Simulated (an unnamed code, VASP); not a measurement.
# Two plane-wave programs on BaTl

INCAR

```
SYSTEM = BaTl
PREC = Accurate
ENCUT = 600
EDIFF = 1E-6
ISMEAR = 0
SIGMA = 0.1
LREAL = .FALSE.
LASPH = .TRUE.
NELM = 100
ALGO = Fast
ISIF = 3
LWAVE = .FALSE.
LCHARG = .FALSE.
GGA = PE
IBRION = 2
NSW = 90
EDIFFG = -0.04
```

File KPOINTS:

```
Automatic mesh
0
G
  6 6 6
  0 0 0
```

Contents of POSCAR:

```
BaTl
1.0
    0.0000000000      2.8911991500      2.8911991500
    2.8911991500      0.0000000000      2.8911991500
    2.8911991500      2.8911991500      0.0000000000
Ba Tl
1 1
Direct
    0.5000000000      0.5000000000      0.5000000000
    0.0000000000      0.0000000000      0.0000000000
```

Input for the unnamed code:

```yaml
crystal:
  lattice:
    - [0.0, 2.89119915, 2.89119915]
    - [2.89119915, 0.0, 2.89119915]
    - [2.89119915, 2.89119915, 0.0]
  atoms:
    - { symbol: Ba, position: [0.5, 0.5, 0.5] }
    - { symbol: Tl, position: [0.0, 0.0, 0.0] }
basis:
  ecutwfc: 420
kpoints:
  mp_grid: { grid: [6, 6, 6] }
hamiltonian:
  xc: pbe
scf:
  occupations: { method: gaussian, width: 0.1 }
  lower_state_search: "off"
output:
  forces: true
  stress: true
  eigenvalues: true
relax:
  adjacent_minimum: "off"
  f_tol: 0.04
  max_steps: 70
  cell: { stress_tol: 0.4 }
```

Alike in both runs: task relaxation of cell and atoms; functional PBE; k mesh 6 × 6 × 6; occupations gaussian, width 0.1 eV; no spin polarisation.

```csv
,VASP,unnamed code
version,VASP 6.6.1,unnamed code
potentials or method,"VASP PAW PBE potentials, release 64 (Ba_sv, Tl_d), cutoff 600 eV","scalar-relativistic, plane waves, PAW"
valence electrons in the cell,23,23
```

```csv
,VASP,unnamed code,unnamed code less VASP
"gap on the k mesh at the Fermi level, each at its own relaxed structure (eV)",none,none,-
relaxed volume (Å³/atom),47.91,48.24,+0.331
relaxed cell length with the largest relative difference (Å),5.136,5.148,+0.0118
```

A gap of «none» marks a metal or a gap that the smearing closes.

Neither program's run includes spin-orbit coupling. Noted on VASP's run: the volume moved by over 15 %.

How long it took:

|  | unnamed code | VASP |
| --- | --- | --- |
| wall time | 16 s | not given |
| run on | 1 thread | 1 core |
| processor | Intel Xeon Platinum 8488C (Sapphire Rapids) | Intel Xeon 6975P-C |
| launch command | `dft run input.yaml --threads 1 --pin off --max-ram 2048MiB --backend cpu --events-out ev --progress --plain --runs-dir out` | `mpirun -np 1 vasp_std > vasp.out` |

Each run was timed once on a shared host, so it is rough. The unnamed code's time covers its whole relaxation, of 10 steps. The unnamed code was a development build.
